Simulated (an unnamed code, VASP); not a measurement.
Given: the input of a run of the unnamed code on Ge.

Contents of input.yaml:

```yaml
crystal:
  lattice:
    - [-2.574489719, 2.574489719, 1.3974126432]
    - [2.574489719, -2.574489719, 1.3974126432]
    - [2.574489719, 2.574489719, -1.3974126432]
  atoms:
    - { symbol: Ge, position: [0.5, 0.5, 0.0] }
    - { symbol: Ge, position: [0.25, 0.75, 0.5] }
kpoints:
  mp_grid: { grid: [11, 11, 11] }
scf:
  occupations: { method: fermi_dirac, width: 0.05 }
hamiltonian:
  xc: blyp
  dispersion: d3bj
  pseudopotentials: { kind: all_electron, lapw: { basis_error: 0.001 } }
output:
  forces: true
  stress: true
relax:
  f_tol: 0.02
  max_steps: 60
  cell: {}
```

Potentials or basis: all-electron LAPW, scalar-relativistic.

Run with:

```bash
$ dft run input.yaml --threads 1 --pin off --max-ram 3072MiB --backend cpu --events-out ev --progress --plain --runs-dir out
```

**Question.** Translate it to VASP 6.6.1. Potentials there: VASP PAW PBE potentials, release 64 (Ge_d).

**Answer.** As run (the cutoff follows the program's own potentials):

INCAR

```
AGGAC    = 1.0          
AGGAX    = 1.0          
ALDAC    = 0.0          
ALDAX    = 1.0          
ALGO     = Normal         # electronic algorithm
EDIFF    = 1E-7           # SCF threshold, eV
EDIFFG   = -0.02          # ionic threshold
ENCUT    = 600            # plane-wave cutoff, eV
GGA      = B5             # functional
IBRION   = 2              # ionic algorithm
ISIF     = 3              # what is computed and relaxed
ISMEAR   = -1             # smearing method
IVDW     = 12             # dispersion correction
LASPH    = True           # aspherical terms in the spheres
LCHARG   = False          # write CHGCAR
LREAL    = False          # projectors in reciprocal space
LWAVE    = False          # write WAVECAR
NELM     = 80             # most SCF steps
NSW      = 80             # ionic steps
PREC     = Accurate       # precision mode
SIGMA    = 0.05           # smearing width, eV
VDW_A1   = 0.4298       
VDW_A2   = 4.2359       
VDW_S6   = 1.0          
VDW_S8   = 2.6996
```

Contents of KPOINTS:

```
k-points
0
Gamma
  11 11 11
```

The input POSCAR:

```
Ge
1.0
   -2.5744897190      2.5744897190      1.3974126432
    2.5744897190     -2.5744897190      1.3974126432
    2.5744897190      2.5744897190     -1.3974126432
Ge
2
Direct
    0.5000000000      0.5000000000      0.0000000000
    0.2500000000      0.7500000000      0.5000000000
```

Potentials or basis: VASP PAW PBE potentials, release 64 (Ge_d).

Command:

```bash
$ cat potpaw_PBE.64/Ge_d/POTCAR > POTCAR
$ mpirun -np 1 vasp_std > vasp.out
```

Both were run:

|  | VASP | unnamed code | unnamed code less VASP |
| --- | --- | --- | --- |
| relaxed volume (Å³/atom) | 19.24 | 19.20 | -0.033 |
| relaxed length of the cell vector where the two differ most in proportion (Å) | 3.950 | 3.949 | -0.0010 |

VASP's potentials were made for PBE, not for BLYP. The unnamed code ran all-electron here, and VASP with PAW potentials.

Cost of the runs:

|  | unnamed code | VASP |
| --- | --- | --- |
| wall time | 94 s | not given |
| run on | 1 thread | 1 core |
| processor | Arm Neoverse V1 | Intel Xeon 8259CL |
| launch command | `dft run input.yaml --threads 1 --pin off --max-ram 3072MiB --backend cpu --events-out ev --progress --plain --runs-dir out` | `mpirun -np 1 vasp_std > vasp.out` |

Each time is that of a single run on a shared host, so it is rough. The unnamed code's time covers its whole relaxation, of 6 steps. The unnamed code was a development build. These times show the scale of the cost.
